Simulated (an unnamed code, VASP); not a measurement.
**LaO2F2 in VASP and in the unnamed code**

File INCAR:

```
SYSTEM = LaO2F2
PREC     = Accurate       ! precision mode
ENCUT    = 520            ! plane-wave cutoff, eV
EDIFF    = 1E-7           ! SCF threshold, eV
ISMEAR   = 0              ! smearing method
SIGMA    = 0.1            ! smearing width, eV
LREAL    = .FALSE.        ! projectors in reciprocal space
LASPH    = .TRUE.         ! aspherical terms in the spheres
NELM     = 80             ! most SCF steps
ALGO     = Normal         ! electronic algorithm
ISIF     = 2              ! what is computed and relaxed
LWAVE    = .FALSE.        ! write WAVECAR
LCHARG   = .TRUE.         ! write CHGCAR
GGA      = PE             ! functional
LELF     = .TRUE.         ! ELF
LVHAR    = .TRUE.       
NBANDS   = 26             ! bands
```

File KPOINTS:

```
regular mesh
0
G
  6 6 6
  0 0 0
```

The input POSCAR:

```
LaO2F2
1.0
   -1.9550303500      1.9550303500      4.7068556400
    1.9550303500     -1.9550303500      4.7068556400
    1.9550303500      1.9550303500     -4.7068556400
La O F
1 2 2
Direct
    0.0000000000      0.0000000000      0.0000000000
    0.2500000000      0.7500000000      0.5000000000
    0.7500000000      0.2500000000      0.5000000000
    0.6277631500      0.6277631500      0.0000000000
    0.3722368500      0.3722368500      0.0000000000
```

Input for the unnamed code:

```yaml
crystal:
  lattice:
    - [-1.95503035, 1.95503035, 4.70685564]
    - [1.95503035, -1.95503035, 4.70685564]
    - [1.95503035, 1.95503035, -4.70685564]
  atoms:
    - { symbol: La, position: [0.0, 0.0, 0.0] }
    - { symbol: O, position: [0.25, 0.75, 0.5] }
    - { symbol: O, position: [0.75, 0.25, 0.5] }
    - { symbol: F, position: [0.62776315, 0.62776315, 0.0] }
    - { symbol: F, position: [0.37223685, 0.37223685, 0.0] }
basis:
  ecutwfc: 420
kpoints:
  mp_grid: { grid: [6, 6, 6] }
hamiltonian:
  xc: pbe
scf:
  occupations: { method: gaussian, width: 0.1 }
  lower_state_search: "off"
output:
  forces: true
  stress: true
  eigenvalues: true
```

Change from the starting cell: species swapped into the YSi2Ni2 type (I4/mmm, No. 139).

Alike in both runs: task single point; functional PBE; k mesh 6 × 6 × 6; occupations gaussian, width 0.1 eV; no spin polarisation.

```csv
,VASP,unnamed code
version,VASP 6.6.1,unnamed code
potentials or method,"VASP PAW PBE potentials, release 64 (La, O, F)","scalar-relativistic, plane waves, PAW"
plane-wave cutoff (eV),520,420
valence electrons in the cell,37,37
```

VASP gave:

- gap on the k mesh at the Fermi level (eV): none
- pressure (GPa): -9.5
- traceless stress, the component that is largest in VASP (GPa): -10.34
- rms of the force components (eV/Å): 0.807

Question: Estimate the unnamed code's values.

Answer: gap on the k mesh at the Fermi level (eV): none; pressure (GPa): -9.2; traceless stress, the component that is largest in VASP (GPa): -10.27; rms of the force components (eV/Å): 0.806.

Atom by atom the forces differ by 0.001 eV/Å (rms over components). A gap of «none» marks a metal or a gap that the smearing closes.

The k mesh is coarse, so the values compare programs but aren't converged. Spin-orbit coupling is off throughout.

Cost of the runs:

- unnamed code: 3.9 s of wall time on 1 thread of an AMD EPYC 7R43 (Zen 3), started by `dft run input.yaml --threads 1 --pin off --max-ram 2560MiB --backend cpu --events-out ev --progress --plain --runs-dir out`.

Each time is that of a single run on a host shared with other jobs, which can slow it. A time includes anything else that the run computed. The unnamed code was a development build.
